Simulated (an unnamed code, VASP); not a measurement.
# Two plane-wave programs on Te2Mo

```
Te Mo
1.0
     3.56023    0.00000    0.00000
    -1.78012    3.08325    0.00000
     0.00000    0.00000   17.52406
Te Mo
2 1
Direct
  0.33333 0.66667 0.89786
  0.33333 0.66667 0.10214
  0.89141 0.95135 0.00000
```

Alike in both runs: task single point; functional LDA; k mesh 12 × 12 × 2; occupations gaussian, width 0.05 eV; no spin polarisation.

|  | VASP | unnamed code |
| --- | --- | --- |
| version | VASP 6.6.1 | unnamed code |
| potentials or method | VASP PAW LDA potentials, release 64 (Te, Mo_sv) | scalar-relativistic, plane waves, PAW |
| plane-wave cutoff (eV) | 520 | 420 |
| valence electrons in the cell | 26 | 46 |

```tsv
	VASP	unnamed code	unnamed code less VASP
gap on the k mesh at the Fermi level (eV)	0.64	0.65	+0.008
least direct gap on the mesh (eV)	0.96	0.96	+0.003
rms of the force components (eV/Å)	2.008	2.001	-0.0071
```

LDA's correlation is that of Perdew and Zunger in VASP and of Perdew and Wang (1992) in the unnamed code. Atom by atom the forces differ by 0.024 eV/Å (rms over components). VASP's potentials hold 26 valence electrons a cell and the unnamed code's 46, so a difference there can come from the potentials and not from the codes.

Spin-orbit coupling is off throughout.

Run times:

- unnamed code: 79 s of wall time on 1 thread of an AMD EPYC (Zen 3), started by `dft run input.yaml --threads 1 --pin off --max-ram 2560MiB --backend cpu --events-out ev --progress --plain --runs-dir out`.

Each run was timed once on a shared host, so it is rough. A time includes anything else that the run computed. The unnamed code was a development build. These times show the scale of the cost.
